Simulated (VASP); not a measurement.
# Te2Mo (R3m) in VASP: single point with PBE

Aim: the single point of Te2Mo with PBE.

Everything below comes from runs of VASP 6.6.1. Logs are shortened: lines on timing, memory, paths and dates and some standing lists are left out, and cuts for length are marked.

## (1) The cell of the first run

It takes space group R3m (No. 160, trigonal). Conventional cell: a = 3.557 Å, b = 3.557 Å, c = 23.705 Å, α = 90.00°, β = 90.00°, γ = 120.00°. Within 3.6 Å of Mo (site symmetry 3m) lie 6 Te at 2.74 Å and 6 Mo at 3.56 Å. Within 3.7 Å of Te (site symmetry 3m) lie 3 Mo at 2.74 Å and 7 Te at 3.56 to 3.62 Å. Within 3.7 Å of Te (site symmetry 3m) lie 3 Mo at 2.74 Å and 7 Te at 3.56 to 3.62 Å.

## (2) Single point, PBE

The input, INCAR:

```
SYSTEM = Te2Mo
  ALGO = Normal
  EDIFF = 1E-7
  ENCUT = 520
  GGA = PE
  ISIF = 2
  ISMEAR = 0
  LASPH = .True.
  LCHARG = .False.
  LREAL = .False.
  LWAVE = .False.
  NBANDS = 20
  NELM = 60
  PREC = Accurate
  SIGMA = 0.02
```

The input, KPOINTS:

```
k-points
0
Gamma
  12 12 12
  0 0 0
```

The input, POSCAR:

```
Te2Mo
1.0
    1.7784771914      1.0268042852      7.9015764590
   -1.7784771914      1.0268042852      7.9015764590
    0.0000000000     -2.0536085704      7.9015764590
Mo Te
1 2
Direct
    0.9997729372      0.9997729372      0.9997729372
    0.4093760926      0.4093760926      0.4093760926
    0.2568519702      0.2568519702      0.2568519702
```

Potentials or basis: VASP PAW PBE potentials, release 64 (Mo_sv, Te).

Run with:

```
$ cat potpaw_PBE.64/Mo_sv/POTCAR potpaw_PBE.64/Te/POTCAR > POTCAR
$ mpirun -np 1 vasp_std > vasp.out
```

OUTCAR:

```text
SYSTEM = Te2Mo
   EDIFF = 1E-7
   ENCUT = 520
   GGA = PE
   ISIF = 2
   ISMEAR = 0
   LASPH = .True.
   LREAL = .False.
   NELM = 60
   PREC = Accurate

 ion  position               nearest neighbor table
   1  1.000  1.000  1.000-   3 2.74   3 2.74   3 2.74   2 2.74   2 2.74   2 2.74
   2  0.409  0.409  0.409-   1 2.74   1 2.74   1 2.74   3 3.62
   3  0.257  0.257  0.257-   1 2.74   1 2.74   1 2.74   2 3.62

  LATTYP: Found a trigonal (rhomboedric) cell.
 ALAT       =     8.1640810076
 COS(alpha) =     0.9050899975

  Lattice vectors:

 A1 = (   1.7784771914,   1.0268042852,   7.9015764590)
 A2 = (  -1.7784771914,   1.0268042852,   7.9015764590)
 A3 = (   0.0000000000,  -2.0536085704,   7.9015764590)

Analysis of symmetry for initial positions (statically):
=====================================================================
 Subroutine PRICEL returns:
 Original cell was already a primitive cell.

 Routine SETGRP: Setting up the symmetry group for a
 trigonal (rhombohedral) supercell.

 Subroutine GETGRP returns: Found  6 space group operations
 (whereof  6 operations were pure point group operations)
 out of a pool of 12 trial point group operations.

The static configuration has the point symmetry C_3v.

Analysis of symmetry for dynamics (positions and initial velocities):
=====================================================================
 Subroutine PRICEL returns:
 Original cell was already a primitive cell.

 Routine SETGRP: Setting up the symmetry group for a
 trigonal (rhombohedral) supercell.

 Subroutine GETGRP returns: Found  6 space group operations
 (whereof  6 operations were pure point group operations)
 out of a pool of 12 trial point group operations.

The dynamic configuration has the point symmetry C_3v.

 Subroutine INISYM returns: Found  6 space group operations
 (whereof  6 operations are pure point group operations),
 and found     1 'primitive' translations

----------------------------------------------------------------------------------------

                                     Primitive cell

  volume of cell :      86.5767

  direct lattice vectors                    reciprocal lattice vectors
     1.778477191  1.026804285  7.901576459     0.281139394  0.162315905  0.042185675
    -1.778477191  1.026804285  7.901576459    -0.281139394  0.162315905  0.042185675
     0.000000000 -2.053608570  7.901576459     0.000000000 -0.324631810  0.042185675

  length of vectors
     8.164081008  8.164081008  8.164081008     0.327361334  0.327361334  0.327361334

  position of ions in fractional coordinates (direct lattice)
     0.999772937  0.999772937  0.999772937
     0.409376093  0.409376093  0.409376093
     0.256851970  0.256851970  0.256851970

  ion indices of the primitive-cell ions
   primitive index   ion index
                 1           1
                 2           2
                 3           3

----------------------------------------------------------------------------------------

 KPOINTS: k-points

Automatic generation of k-mesh.
 Grid dimensions read from file:
 generate k-points for:   12   12   12

 Generating k-lattice:

  Cartesian coordinates                     Fractional coordinates (reciprocal lattice)
     0.023428283  0.013526325  0.003515473     0.083333333  0.000000000 -0.000000000
    -0.023428283  0.013526325  0.003515473     0.000000000  0.083333333 -0.000000000
     0.000000000 -0.027052651  0.003515473    -0.000000000 -0.000000000  0.083333333

  Length of vectors
     0.027280111  0.027280111  0.027280111

  Shift w.r.t. Gamma in fractional coordinates (k-lattice)
     0.000000000  0.000000000  0.000000000

 Subroutine IBZKPT returns following result:
 ===========================================

 Found    189 irreducible k-points:

 Following reciprocal coordinates:
            Coordinates               Weight
  0.000000  0.000000  0.000000      1.000000
  0.083333  0.000000 -0.000000      6.000000
  0.166667  0.000000 -0.000000      6.000000
  0.250000  0.000000 -0.000000      6.000000
  0.333333  0.000000  0.000000      6.000000
  0.416667  0.000000 -0.000000      6.000000
[... 16 lines left out ...]
  0.500000  0.166667 -0.000000     12.000000
 -0.416667  0.166667  0.000000     12.000000
 [... further k-points ...]
   k-points           NKPTS =    189   k-points in BZ     NKDIM =    189   number of bands    NBANDS=     20
   number of dos      NEDOS =    301   number of ions     NIONS =      3
   total plane-waves  NPLWV = 262144
   dimension x,y,z NGX =    64 NGY =   64 NGZ =   64
   dimension x,y,z NGXF=   128 NGYF=  128 NGZF=  128
   ions per type =               1   2
   NGX,Y,Z   is equivalent  to a cutoff of  13.03, 13.03, 13.03 a.u.
   NGXF,Y,Z  is equivalent  to a cutoff of  26.06, 26.06, 26.06 a.u.
 SYSTEM =  Te2Mo
   PREC   = accura    normal or accurate (medium, high low for compatibility)
   ISTART =      0    job   : 0-new  1-cont  2-samecut
   ICHARG =      2    charge: 1-file 2-atom 10-const
   ISPIN  =      1    spin polarized calculation?
   LNONCOLLINEAR =      F non collinear calculations
   LSORBIT =      F    spin-orbit coupling
   LASPH  =      T    aspherical Exc in radial PAW
   ENCUT  =  520.0 eV  38.22 Ry    6.18 a.u.  15.18 15.18 15.18*2*pi/ulx,y,z
   NELM   =     60;   NELMIN=  2; NELMDL= -5     # of ELM steps
   EDIFF  = 0.1E-06   stopping-criterion for ELM
   LREAL  =      F    real-space projection
   EDIFFG = 0.1E-05   stopping-criterion for IOM
   NSW    =      0    number of steps for IOM
   IBRION =     -1    ionic relax: 0-MD 1-quasi-New 2-CG
   NFREE  =      0    steps in history (QN), initial steepest desc. (CG)
   ISIF   =      2    stress and relaxation
   ISYM   =      2    0-nonsym 1-usesym 2-fastsym
   POTIM  = 0.5000    time-step for ionic-motion
   TEBEG  =    0.0;   TEEND  =   0.0 temperature during run
   PSTRESS=    0.0 pullay stress
   NELECT =      26.0000    total number of electrons
   NUPDOWN=      -1.0000    fix difference up-down
   EMIN   =  10.00;   EMAX   =-10.00  energy-range for DOS
   EFERMI =   0.00;   METHOD = LEGACY
   ISMEAR =     0;   SIGMA  =   0.02  broadening in eV -4-tet -1-fermi 0-gaus
   EFERMI_NEDOS =   21; number of points for ismear=-14 and -15
   IALGO  =     38    algorithm
   IMIX   =      4    mixing-type and parameters
     AMIX     =   0.40;   BMIX     =  1.00
     AMIX_MAG =   1.60;   BMIX_MAG =  1.00
  volume/ion in A,a.u.               =      28.86       194.75
  Fermi-wavevector in a.u.,A,eV,Ry     =   1.096307  2.071720 16.352701  1.201890
  Thomas-Fermi vector in A             =   2.232647
   LORBIT       =      0    0 simple, 1 ext, 2 COOP (PROOUT), +10 PAW based schemes
   GGA     = PE    functional components
   LHFCALC =     F    Hartree Fock is set to
   AEXX    =    0.0000 exact exchange contribution
   IVDW    =     0    specifies the selected vdW correction
   LEPSILON=     F    determine dielectric tensor
   LRPA    =     F    only Hartree local field effects (RPA)
 non-spin polarized calculation
 Gauss-broadening in eV      SIGMA  =   0.02
  energy-cutoff  :      520.00
  volume of cell :       86.58
 maximum number of plane-waves:      2370
 NGX is ok and might be reduce to    64
   NGX = 31   NGY = 31   NGZ = 31

 number of electron      26.0000000 magnetization

 Free energy of the ion-electron system (eV)
  ---------------------------------------------------
  ext. energy  EPLUGINS =         0.00000000
  ---------------------------------------------------
  free energy    TOTEN  =       -18.03482468 eV

  energy without entropy =      -18.03482468  energy(sigma->0) =      -18.03482468

 E-fermi :   6.3425     XC(G=0):  -9.5165

 val. band max:        6.2495331847   @ k =  -0.1667   0.5000   0.1667
 cond. band min:       7.3224759700   @ k =  -0.1667   0.5000   0.1667
 fundamental gap:      1.0729427853
 Fermi energy:         6.3424860958

 k-point     1 :       0.0000    0.0000    0.0000
  band No.  band energies     occupation
      1     -54.4399      2.00000
      2     -28.5848      2.00000
      3     -28.4824      2.00000
      4     -28.4824      2.00000
      5      -6.3054      2.00000
      6      -5.2918      2.00000
[... 12 lines left out ...]
     19      12.7992      0.00000
     20      14.1809      0.00000

 k-point     2 :       0.0833    0.0000   -0.0000
  band No.  band energies     occupation
      1     -54.4393      2.00000
      2     -28.5832      2.00000
      3     -28.4901      2.00000
      4     -28.4842      2.00000
      5      -6.2116      2.00000
      6      -5.2286      2.00000
[... 12 lines left out ...]
     19      13.0803      0.00000
     20      14.6553      0.00000

 k-point     3 :       0.1667    0.0000   -0.0000
  band No.  band energies     occupation
      1     -54.4378      2.00000
      2     -28.5786      2.00000
      3     -28.5111      2.00000
      4     -28.4891      2.00000
      5      -5.9390      2.00000
      6      -5.0456      2.00000
[... 12 lines left out ...]
     19      13.7033      0.00000
     20      14.2124      0.00000

 k-point     4 :       0.2500    0.0000   -0.0000
  band No.  band energies     occupation
      1     -54.4357      2.00000
      2     -28.5723      2.00000
      3     -28.5396      2.00000
      4     -28.4958      2.00000
      5      -5.5185      2.00000
      6      -4.7656      2.00000
[... 429 lines left out ...]
 k-point    23 :       0.5000    0.1667   -0.0000
  band No.  band energies     occupation
      1     -54.4316      2.00000
      2     -28.5820      2.00000
      3     -28.5598      2.00000
      4     -28.5235      2.00000
      5      -4.4038      2.00000
      6      -4.0558      2.00000
[... 12 lines left out ...]
     19      13.0285      0.00000
     20      13.8145      0.00000

 k-point    24 :      -0.4167    0.1667    0.0000
  band No.  band energies     occupation
      1     -54.4311      2.00000
      2     -28.5870      2.00000
      3     -28.5583      2.00000
      4     -28.5266      2.00000
      5      -4.2362      2.00000
      6      -3.9454      2.00000
[... 12 lines left out ...]
     19      13.1753      0.00000
     20      13.5853      0.00000

 [... further k-points ...]

------------------------ aborting loop because EDIFF is reached ----------------------------------------

  FORCE on cell =-STRESS in cart. coord.  units (eV):
  Direction    XX          YY          ZZ          XY          YZ          ZX
  --------------------------------------------------------------------------------------
  -------------------------------------------------------------------------------------
  Total       -0.0154382     -0.0154382      0.0284683      0.0000000      0.0000000      0.0000000
  in kB       -0.2856972     -0.2856972      0.5268302      0.0000000      0.0000000      0.0000000
  external PRESSURE =      -0.0148547 kB  Pullay stress =       0.0000000 kB

 VOLUME and BASIS-vectors are now :
 -----------------------------------------------------------------------------
  energy-cutoff  :      520.00
  volume of cell :       86.58
      direct lattice vectors                 reciprocal lattice vectors
     1.778477191  1.026804285  7.901576459     0.281139394  0.162315905  0.042185675
    -1.778477191  1.026804285  7.901576459    -0.281139394  0.162315905  0.042185675
     0.000000000 -2.053608570  7.901576459     0.000000000 -0.324631810  0.042185675

 POSITION                                       TOTAL-FORCE (eV/Angst)
 -----------------------------------------------------------------------------------
      0.00000      0.00000     23.69935         0.000000     -0.000000     -0.000380
      0.00000      0.00000      9.70415         0.000000      0.000000      0.011809
      0.00000      0.00000      6.08861         0.000000     -0.000000     -0.011429
 -----------------------------------------------------------------------------------
    total drift:                                0.000000     -0.000000      0.000474

  FREE ENERGIE OF THE ION-ELECTRON SYSTEM (eV)
  ---------------------------------------------------
  free  energy   TOTEN  =       -18.0348246830 eV

  energy  without entropy=      -18.0348246830  energy(sigma->0) =      -18.03482468
```

Wall time 48 min (1 thread of Intel Xeon 8259CL, shared host); peak memory 0.77 GiB.

What came out:

| Property | Result |
| --- | --- |
| Free energy | -18.0348 eV |
| Pressure | 0.0 GPa |
| Largest force | 0.012 eV/Å |
| Band gap on the k mesh | 1.07 eV |

Forces in eV/Å, atoms in the order of the input:
```
Mo   0.000  0.000  0.000
Te   0.000  0.000  0.012
Te   0.000  0.000 -0.011
```

Stress tensor (GPa, compression positive):
```
-0.03  0.00  0.00
 0.00 -0.03  0.00
 0.00  0.00  0.05
```

Levels at points of the mesh, in eV from the valence-band top:
| k point | band 11 | band 12 | band 13 | band 14 | band 15 | band 16 |
| --- | --- | --- | --- | --- | --- | --- |
| (0.00, 0.00, 0.00) | -0.88 | -0.88 | -0.68 | 3.02 | 3.02 | 3.33 |
| (0.50, 0.00, 0.00) | -1.50 | -0.77 | -0.29 | 1.40 | 1.68 | 3.31 |
| (0.50, 0.50, 0.00) | -1.73 | -0.68 | -0.35 | 1.39 | 1.75 | 3.04 |
| (0.50, 0.50, 0.50) | -0.87 | -0.87 | -0.16 | 3.06 | 3.06 | 3.29 |

Caveat: spin-orbit coupling is left out, which moves the levels of the heavy elements. A k mesh can miss the band edges.
